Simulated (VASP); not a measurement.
# LuScN2 (P4/mmm) in VASP: notebook

LuScN2 is run at these levels: PBE; tasks: single point, relaxation of cell and atoms.

All numbers are computed with VASP 6.6.1; they aren't measurements. Logs are shortened: lines on timing, memory, paths and dates and some standing lists are left out, and cuts for length are marked.

**1. The cell of the first run**

Symmetry: P4/mmm, No. 123, tetragonal system. Conventional cell: a = 4.047 Å, b = 4.047 Å, c = 2.869 Å, α = 90.00°, β = 90.00°, γ = 90.00°. Within 3.3 Å of Lu (site symmetry 4/mmm) lie 8 N at 2.48 Å and 4 Sc at 2.86 Å and 2 Lu at 2.87 Å. Sc (site symmetry 4/mmm) has 8 N at 2.48 Å and 4 Lu at 2.86 Å and 2 Sc at 2.87 Å within 3.3 Å. N (site symmetry mmm) has 4 Lu at 2.48 Å and 4 Sc at 2.48 Å and 6 N at 2.86 to 2.87 Å within 3.3 Å.

**2. Single point, PBE**

INCAR

```
  ALGO = Normal
  EDIFF = 1E-6
  ENCUT = 600
  GGA = PE
  GGA_COMPAT = F
  ISIF = 2
  ISMEAR = 0
  LASPH = T
  LCHARG = F
  LREAL = F
  LWAVE = F
  NBANDS = 31
  NELM = 120
  PREC = Accurate
  SIGMA = 0.1
```

KPOINTS

```
k-points
0
Gamma
  4 4 6
```

POSCAR

```
LuScN2
1.0
    4.0471350383      0.0000000000      0.0000000000
    0.0000000000      4.0471350383      0.0000000000
    0.0000000000      0.0000000000      2.8685485053
Lu Sc N
1 1 2
Direct
    0.5000000000      0.5000000000      0.0000000000
    0.0000000000      0.0000000000      0.0000000000
    0.0000000000      0.5000000000      0.5000000000
    0.5000000000      0.0000000000      0.5000000000
```

Potentials or basis: VASP PAW PBE potentials, release 64 (Lu, Sc_sv, N).

The run is started by

```console
cat potpaw_PBE.64/Lu/POTCAR potpaw_PBE.64/Sc_sv/POTCAR potpaw_PBE.64/N/POTCAR > POTCAR
mpirun -np 1 vasp_std > vasp.out
```

OUTCAR:

```text
EDIFF = 1E-6
   ENCUT = 600
   GGA = PE
   ISIF = 2
   ISMEAR = 0
   LASPH = T
   LREAL = F
   NELM = 120
   PREC = Accurate

 ion  position               nearest neighbor table
   1  0.500  0.500  0.000-   3 2.48   4 2.48   3 2.48   4 2.48   4 2.48   4 2.48   3 2.48   3 2.48
                             2 2.86   2 2.86   2 2.86   2 2.86
   2  0.000  0.000  0.000-   3 2.48   4 2.48   3 2.48   4 2.48   3 2.48   3 2.48   4 2.48   4 2.48
                             1 2.86   1 2.86   1 2.86   1 2.86
   3  0.000  0.500  0.500-   1 2.48   2 2.48   1 2.48   2 2.48   2 2.48   2 2.48   1 2.48   1 2.48

   4  0.500  0.000  0.500-   1 2.48   2 2.48   1 2.48   2 2.48   1 2.48   1 2.48   2 2.48   2 2.48

  LATTYP: Found a simple tetragonal cell.
 ALAT       =     4.0471350383
 C/A-ratio  =     0.7087849746

  Lattice vectors:

 A1 = (   4.0471350383,   0.0000000000,   0.0000000000)
 A2 = (   0.0000000000,   4.0471350383,   0.0000000000)
 A3 = (   0.0000000000,   0.0000000000,   2.8685485053)

Analysis of symmetry for initial positions (statically):
=====================================================================
 Subroutine PRICEL returns:
 Original cell was already a primitive cell.

 Routine SETGRP: Setting up the symmetry group for a
 simple tetragonal supercell.

 Subroutine GETGRP returns: Found 16 space group operations
 (whereof 16 operations were pure point group operations)
 out of a pool of 16 trial point group operations.

The static configuration has the point symmetry D_4h.

Analysis of symmetry for dynamics (positions and initial velocities):
=====================================================================
 Subroutine PRICEL returns:
 Original cell was already a primitive cell.

 Routine SETGRP: Setting up the symmetry group for a
 simple tetragonal supercell.

 Subroutine GETGRP returns: Found 16 space group operations
 (whereof 16 operations were pure point group operations)
 out of a pool of 16 trial point group operations.

The dynamic configuration has the point symmetry D_4h.

 Subroutine INISYM returns: Found 16 space group operations
 (whereof 16 operations are pure point group operations),
 and found     1 'primitive' translations

----------------------------------------------------------------------------------------

                                     Primitive cell

  volume of cell :      46.9848

  direct lattice vectors                    reciprocal lattice vectors
     4.047135038  0.000000000  0.000000000     0.247088370  0.000000000  0.000000000
     0.000000000  4.047135038  0.000000000     0.000000000  0.247088370  0.000000000
     0.000000000  0.000000000  2.868548505     0.000000000  0.000000000  0.348608363

  length of vectors
     4.047135038  4.047135038  2.868548505     0.247088370  0.247088370  0.348608363

  position of ions in fractional coordinates (direct lattice)
     0.500000000  0.500000000  0.000000000
     0.000000000  0.000000000  0.000000000
     0.000000000  0.500000000  0.500000000
     0.500000000  0.000000000  0.500000000

  ion indices of the primitive-cell ions
   primitive index   ion index
                 1           1
                 2           2
                 3           3
                 4           4

----------------------------------------------------------------------------------------

 KPOINTS: k-points

Automatic generation of k-mesh.
 Grid dimensions read from file:
 generate k-points for:    4    4    6

 Generating k-lattice:

  Cartesian coordinates                     Fractional coordinates (reciprocal lattice)
     0.061772093  0.000000000  0.000000000     0.250000000  0.000000000  0.000000000
     0.000000000  0.061772093  0.000000000     0.000000000  0.250000000  0.000000000
     0.000000000  0.000000000  0.058101394     0.000000000  0.000000000  0.166666667

  Length of vectors
     0.061772093  0.061772093  0.058101394

  Shift w.r.t. Gamma in fractional coordinates (k-lattice)
     0.000000000  0.000000000  0.000000000

 Subroutine IBZKPT returns following result:
 ===========================================

 Found     24 irreducible k-points:

 Following reciprocal coordinates:
            Coordinates               Weight
  0.000000  0.000000  0.000000      1.000000
  0.250000  0.000000  0.000000      4.000000
  0.500000  0.000000  0.000000      2.000000
  0.250000  0.250000  0.000000      4.000000
  0.500000  0.250000  0.000000      4.000000
  0.500000  0.500000  0.000000      1.000000
[... 16 lines left out ...]
  0.500000  0.250000  0.500000      4.000000
  0.500000  0.500000  0.500000      1.000000
   k-points           NKPTS =     24   k-points in BZ     NKDIM =     24   number of bands    NBANDS=     31
   number of dos      NEDOS =    301   number of ions     NIONS =      4
   total plane-waves  NPLWV =  24576
   dimension x,y,z NGX =    32 NGY =   32 NGZ =   24
   dimension x,y,z NGXF=    64 NGYF=   64 NGZF=   48
   ions per type =               1   1   2
   NGX,Y,Z   is equivalent  to a cutoff of  13.14, 13.14, 13.91 a.u.
   NGXF,Y,Z  is equivalent  to a cutoff of  26.29, 26.29, 27.82 a.u.
 SYSTEM =  unknown system
   PREC   = accura    normal or accurate (medium, high low for compatibility)
   ISTART =      0    job   : 0-new  1-cont  2-samecut
   ICHARG =      2    charge: 1-file 2-atom 10-const
   ISPIN  =      1    spin polarized calculation?
   LNONCOLLINEAR =      F non collinear calculations
   LSORBIT =      F    spin-orbit coupling
   LASPH  =      T    aspherical Exc in radial PAW
   ENCUT  =  600.0 eV  44.10 Ry    6.64 a.u.   8.08  8.08  5.73*2*pi/ulx,y,z
   NELM   =    120;   NELMIN=  2; NELMDL= -5     # of ELM steps
   EDIFF  = 0.1E-05   stopping-criterion for ELM
   LREAL  =      F    real-space projection
   EDIFFG = 0.1E-04   stopping-criterion for IOM
   NSW    =      0    number of steps for IOM
   IBRION =     -1    ionic relax: 0-MD 1-quasi-New 2-CG
   NFREE  =      0    steps in history (QN), initial steepest desc. (CG)
   ISIF   =      2    stress and relaxation
   ISYM   =      2    0-nonsym 1-usesym 2-fastsym
   POTIM  = 0.5000    time-step for ionic-motion
   TEBEG  =    0.0;   TEEND  =   0.0 temperature during run
   PSTRESS=    0.0 pullay stress
   NELECT =      46.0000    total number of electrons
   NUPDOWN=      -1.0000    fix difference up-down
   EMIN   =  10.00;   EMAX   =-10.00  energy-range for DOS
   EFERMI =   0.00;   METHOD = LEGACY
   ISMEAR =     0;   SIGMA  =   0.10  broadening in eV -4-tet -1-fermi 0-gaus
   EFERMI_NEDOS =   21; number of points for ismear=-14 and -15
   IALGO  =     38    algorithm
   IMIX   =      4    mixing-type and parameters
     AMIX     =   0.40;   BMIX     =  1.00
     AMIX_MAG =   1.60;   BMIX_MAG =  1.00
  volume/ion in A,a.u.               =      11.75        79.27
  Fermi-wavevector in a.u.,A,eV,Ry     =   1.625580  3.071900 35.953519  2.642509
  Thomas-Fermi vector in A             =   2.718680
   LORBIT       =      0    0 simple, 1 ext, 2 COOP (PROOUT), +10 PAW based schemes
   GGA     = PE    functional components
   LHFCALC =     F    Hartree Fock is set to
   AEXX    =    0.0000 exact exchange contribution
   IVDW    =     0    specifies the selected vdW correction
   LEPSILON=     F    determine dielectric tensor
   LRPA    =     F    only Hartree local field effects (RPA)
 non-spin polarized calculation
 Gauss-broadening in eV      SIGMA  =   0.10
  energy-cutoff  :      600.00
  volume of cell :       46.98
 maximum number of plane-waves:      1608
   NGX = 17   NGY = 17   NGZ = 11

 number of electron      46.0000013 magnetization

 Free energy of the ion-electron system (eV)
  ---------------------------------------------------
  ext. energy  EPLUGINS =         0.00000000
  ---------------------------------------------------
  free energy    TOTEN  =       -30.60016279 eV

  energy without entropy =      -30.59419392  energy(sigma->0) =      -30.59717835

 E-fermi :   5.4646     XC(G=0): -12.6484

 val. band max:        5.4182803799   @ k =   0.2500   0.0000   0.0000
 cond. band min:       5.4869794845   @ k =   0.0000   0.0000   0.0000
 fundamental gap:      0.0686991046
 Fermi energy:         5.4645923174

 k-point     1 :       0.0000    0.0000    0.0000
  band No.  band energies     occupation
      1     -50.0011      2.00000
      2     -44.0521      2.00000
      3     -22.8132      2.00000
      4     -22.8132      2.00000
      5     -22.3242      2.00000
      6     -20.7029      2.00000
[... 23 lines left out ...]
     30      10.2923      0.00000
     31      12.1260      0.00000

 k-point     2 :       0.2500    0.0000    0.0000
  band No.  band energies     occupation
      1     -49.9998      2.00000
      2     -44.0526      2.00000
      3     -22.7985      2.00000
      4     -22.7739      2.00000
      5     -22.3210      2.00000
      6     -20.8184      2.00000
[... 23 lines left out ...]
     30      11.1834      0.00000
     31      11.9097      0.00000

 k-point     3 :       0.5000    0.0000    0.0000
  band No.  band energies     occupation
      1     -49.9986      2.00000
      2     -44.0532      2.00000
      3     -22.7812      2.00000
      4     -22.7326      2.00000
      5     -22.3178      2.00000
      6     -20.9339      2.00000
[... 23 lines left out ...]
     30      10.4202      0.00000
     31      11.2065      0.00000

 k-point     4 :       0.2500    0.2500    0.0000
  band No.  band energies     occupation
      1     -49.9988      2.00000
      2     -44.0524      2.00000
      3     -22.8713      2.00000
      4     -22.7602      2.00000
      5     -22.3187      2.00000
      6     -20.8676      2.00000
[... 635 lines left out ...]
     30      11.9270      0.00000
     31      12.3370      0.00000

 k-point    23 :       0.5000    0.2500    0.5000
  band No.  band energies     occupation
      1     -49.8947      2.00000
      2     -43.9646      2.00000
      3     -22.9816      2.00000
      4     -22.7291      2.00000
      5     -22.7159      2.00000
      6     -21.4721      2.00000
[... 23 lines left out ...]
     30      10.9998      0.00000
     31      11.1826      0.00000

 k-point    24 :       0.5000    0.5000    0.5000
  band No.  band energies     occupation
      1     -49.8940      2.00000
      2     -43.9637      2.00000
      3     -22.9758      2.00000
      4     -22.7861      2.00000
      5     -22.7861      2.00000
      6     -21.4581      2.00000
[... 23 lines left out ...]
     30      10.1610      0.00000
     31      10.7074      0.00000

------------------------ aborting loop because EDIFF is reached ----------------------------------------

  FORCE on cell =-STRESS in cart. coord.  units (eV):
  Direction    XX          YY          ZZ          XY          YZ          ZX
  --------------------------------------------------------------------------------------
  -------------------------------------------------------------------------------------
  Total        0.2586435      0.2586435      0.1256419      0.0000000      0.0000000      0.0000000
  in kB        8.8197144      8.8197144      4.2843741      0.0000000      0.0000000      0.0000000
  external PRESSURE =       7.3079343 kB  Pullay stress =       0.0000000 kB

 VOLUME and BASIS-vectors are now :
 -----------------------------------------------------------------------------
  energy-cutoff  :      600.00
  volume of cell :       46.98
      direct lattice vectors                 reciprocal lattice vectors
     4.047135038  0.000000000  0.000000000     0.247088370  0.000000000  0.000000000
     0.000000000  4.047135038  0.000000000     0.000000000  0.247088370  0.000000000
     0.000000000  0.000000000  2.868548505     0.000000000  0.000000000  0.348608363

 POSITION                                       TOTAL-FORCE (eV/Angst)
 -----------------------------------------------------------------------------------
      2.02357      2.02357      0.00000         0.000000      0.000000      0.000000
      0.00000      0.00000      0.00000         0.000000      0.000000      0.000000
      0.00000      2.02357      1.43427         0.000000      0.000000      0.000000
      2.02357      0.00000      1.43427         0.000000      0.000000      0.000000
 -----------------------------------------------------------------------------------
    total drift:                                0.000000     -0.000000     -0.000000

  FREE ENERGIE OF THE ION-ELECTRON SYSTEM (eV)
  ---------------------------------------------------
  free  energy   TOTEN  =       -30.6001627869 eV

  energy  without entropy=      -30.5941939229  energy(sigma->0) =      -30.59717835
```

Wall time 43 s (1 thread of Intel Xeon 6975P-C, shared host); peak memory 0.2 GiB.

Results:

- Free energy: -30.6002 eV
- Pressure: 0.7 GPa
- Band gap on the k mesh: zero (band 23 reaches 6.04 eV, above the bottom of band 24 at 5.17 eV)

Stress tensor (GPa, compression positive):
```
0.88 0.00 0.00
0.00 0.88 0.00
0.00 0.00 0.43
```

Caveat: the k points lie up to 0.39 Å⁻¹ apart; spin-orbit coupling is left out, which moves the levels of the heavy elements.

**3. Single point, PBE**

This run uses another cell than the first one, of 13.73 Å³/atom, 1.169 times its volume.

INCAR

```
SYSTEM = LuScN2
PREC = Accurate ; ENCUT = 600
EDIFF = 1E-6 ; ISMEAR = 0
SIGMA = 0.1 ; LREAL = .FALSE.
LASPH = .TRUE. ; NELM = 120
ALGO = Normal ; ISIF = 2
LWAVE = .FALSE. ; LCHARG = .TRUE.
GGA = PE ; LELF = .TRUE.
LVHAR = .TRUE. ; NBANDS = 31
GGA_COMPAT = .FALSE.
```

KPOINTS

```
Automatic mesh
0
G
  4 4 6
  0 0 0
```

POSCAR

```
LuScN2
1.0
    3.8902431400      0.0000000000      0.0000000000
    0.0000000000      3.8902431400      0.0000000000
    0.0000000000      0.0000000000      3.6296028600
Lu Sc N
1 1 2
Direct
    0.5000000000      0.5000000000      0.0000000000
    0.0000000000      0.0000000000      0.0000000000
    0.0000000000      0.5000000000      0.5000000000
    0.5000000000      0.0000000000      0.5000000000
```

Potentials or basis: VASP PAW PBE potentials, release 64 (Lu, Sc_sv, N).

The run is started by

```console
cat potpaw_PBE.64/Lu/POTCAR potpaw_PBE.64/Sc_sv/POTCAR potpaw_PBE.64/N/POTCAR > POTCAR
mpirun -np 1 vasp_std > vasp.out
```

Run time: 72 s. Hardware: 1 thread of Intel Xeon 6975P-C, shared host; peak memory 0.22 GiB.

The run converged. Its results:

* Free energy: -26.9388 eV
* Pressure: -13.7 GPa
* Band gap on the k mesh: zero (band 23 reaches 4.70 eV, above the bottom of band 24 at 3.81 eV)

Stress tensor (GPa, compression positive):
```
 14.08   0.00   0.00
  0.00  14.08   0.00
  0.00   0.00 -69.25
```

Levels at points of the mesh, in eV from the Fermi level:
| k point | band 20 | band 21 | band 22 | band 23 | band 24 | band 25 | band 26 | band 27 |
| --- | --- | --- | --- | --- | --- | --- | --- | --- |
| (0.00, 0.00, 0.00) | -2.17 | -1.74 | -0.92 | -0.89 | -0.58 | 0.49 | 0.49 | 1.49 |
| (0.50, 0.00, 0.00) | -2.47 | -2.34 | -1.83 | -1.57 | 1.12 | 1.16 | 2.09 | 2.16 |
| (0.50, 0.50, 0.00) | -3.33 | -3.33 | 0.05 | 0.16 | 0.20 | 0.25 | 3.48 | 3.99 |
| (0.00, 0.00, 0.50) | -4.10 | -4.10 | -0.74 | -0.19 | -0.19 | 1.64 | 3.50 | 4.20 |
| (0.50, 0.00, 0.50) | -2.56 | -2.31 | -1.61 | -1.43 | 1.56 | 2.46 | 2.50 | 2.74 |
| (0.50, 0.50, 0.50) | -2.76 | -2.76 | -0.71 | -0.42 | 0.97 | 1.02 | 2.25 | 2.25 |

Caveat: the k points lie up to 0.40 Å⁻¹ apart; spin-orbit coupling is left out, which moves the levels of the heavy elements.

**4. Relaxation of cell and atoms, PBE**

This run uses another cell than the first one, of 13.73 Å³/atom, 1.169 times its volume.

INCAR

```
SYSTEM = LuScN2
PREC = Accurate ; ENCUT = 600
EDIFF = 1E-7 ; ISMEAR = 0
SIGMA = 0.1 ; LREAL = .FALSE.
LASPH = .TRUE. ; NELM = 120
ALGO = Normal ; ISIF = 3
LWAVE = .FALSE. ; LCHARG = .FALSE.
GGA = PE ; IBRION = 2
NSW = 90 ; EDIFFG = -0.04
GGA_COMPAT = .FALSE. ; NELMIN = 4
```

KPOINTS

```
regular mesh
0
G
  4 4 6
  0 0 0
```

POSCAR is that of step 3.

The run is started by

```console
cat potpaw_PBE.64/Lu/POTCAR potpaw_PBE.64/Sc_sv/POTCAR potpaw_PBE.64/N/POTCAR > POTCAR
mpirun -np 1 vasp_std > vasp.out
```

Run time: 4.4 min. Hardware: 1 thread of Intel Xeon 6975P-C, shared host; peak memory 0.23 GiB.

The run converged. Its results:

- Free energy: -30.6089 eV
- Relaxed volume: 11.81 Å³/atom
- Relaxed cell: a = 4.056 Å, b = 4.056 Å, c = 2.872 Å, α = 90.00°, β = 90.00°, γ = 90.00°
- Space group after relaxing (to 0.05 Å): P4/mmm (No. 123)
- Energy gained by relaxing: 917.5 meV/atom
- Ionic steps: 5
- Pressure after relaxing: -0.1 GPa
- Band gap on the k mesh: zero (band 23 reaches 6.00 eV, above the bottom of band 24 at 5.13 eV)

Step by step:
```csv
step,energy change (eV),largest force (eV/Å),pressure (GPa),volume (Å³)
1,0.0000,0.0000,-13.67,54.93
2,-2.9823,0.0000,14.20,43.91
3,-3.6459,0.0000,2.25,46.62
4,-3.6663,0.0000,-0.94,47.48
5,-3.6701,0.0000,-0.08,47.24
```

Final structure:
```xyz
4
Lattice="4.0558 0.0000 0.0000 0.0000 4.0558 0.0000 0.0000 0.0000 2.8718" Properties=species:S:1:pos:R:3 pbc="T T T"
Lu    2.0279    2.0279    0.0000
Sc    0.0000    0.0000    0.0000
N     0.0000    2.0279    1.4359
N     2.0279    0.0000    1.4359
```

Levels at points of the mesh, in eV from the Fermi level:
```csv
k point,band 21,band 22,band 23,band 24,band 25,band 26
"(0.00, 0.00, 0.00)",-0.54,0.02,0.05,0.05,0.46,0.64
"(0.50, 0.00, 0.00)",-1.92,-0.59,-0.50,0.87,1.60,2.84
"(0.50, 0.50, 0.00)",-1.29,-1.28,-1.25,0.33,0.57,4.74
"(0.00, 0.00, 0.50)",-4.02,-1.27,-1.27,0.41,4.66,4.92
"(0.50, 0.00, 0.50)",-3.08,-1.54,-1.09,2.11,2.75,2.90
"(0.50, 0.50, 0.50)",-2.50,0.21,0.57,0.65,0.66,2.52
```

Caveat: the k points lie up to 0.39 Å⁻¹ apart in the final cell; spin-orbit coupling is left out, which moves the levels of the heavy elements.

**5. Overview**

| task | cell | gap on the mesh (eV) | pressure (GPa) |
| --- | --- | --- | --- |
| single point | a = 4.047, b = 4.047, c = 2.869 Å, 4 atoms | none | 0.7 |
| single point | a = 3.890, b = 3.890, c = 3.630 Å, 4 atoms | none | -13.7 |
| relaxation of cell and atoms | relaxed from a = 3.890, b = 3.890, c = 3.630 Å, 4 atoms | none | -0.1 |

Alike in all rows: level PBE; potentials or basis VASP PAW PBE potentials, release 64 (Lu, Sc_sv, N); no spin polarisation; k mesh 4 × 4 × 6; cutoff (eV) 600; smearing gaussian 0.1 eV.

Caveats: all runs use coarse meshes; spin-orbit coupling is left out, which moves the levels of the heavy elements.

Total energies depend on the potentials used, so only differences within one code and one set of settings carry meaning.
